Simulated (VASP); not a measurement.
The system is LiCl.

```
CELL_PARAMETERS angstrom
0.00000 2.66350 2.66350
2.66350 0.00000 2.66350
2.66350 2.66350 0.00000
ATOMIC_POSITIONS crystal
Cl 0.50000 0.50000 0.50000
Li 0.00000 0.00000 0.00000
```

| Property | Result |
| --- | --- |
| Program | VASP 6.6.1 |
| Task | relaxation of cell and atoms |
| Functional | r2SCAN |
| Potentials or basis | VASP PAW PBE potentials, release 64 (Cl, Li_sv) |
| Cutoff | 830 eV |
| k mesh | 6 × 6 × 6 |
| Occupations | methfessel-paxton, width 0.0811 eV |
| Spin | no spin polarisation |

At the start: pressure -3.5 GPa; volume 18.90 Å³/atom.

Question: Where does the relaxation end?

Answer: Over 4 steps the energy falls by 32.4 meV/atom and the volume is 16.46 Å³/atom (-12.9 %); space group Fm-3m (No. 225, to 0.1 Å) before and after.

The path:
```csv
step,energy change (eV),largest force (eV/Å),pressure (GPa),volume (Å³)
1,0.0000,0.0000,-3.53,37.79
2,-0.0427,0.0000,-2.43,35.56
3,-0.0634,0.0000,-0.64,33.56
4,-0.0649,0.0000,0.07,32.91
```

Final structure:
```
Cl Li
1.0
     0.00000    2.54358    2.54358
     2.54358    0.00000    2.54358
     2.54358    2.54358    0.00000
Cl Li
1 1
Direct
  0.50000 0.50000 0.50000
  0.00000 0.00000 0.00000
```

Caveat: the PAW data sets were made with another functional, which shifts forces and pressure a little.

Timing: the r2SCAN cell relaxation behind this (2 atoms in its input) took 4.7 min of wall time on one MPI rank of Intel Xeon 8481C. The command was `mpirun -np 1 vasp_std > vasp.out`. The host was shared, so the time is rough.
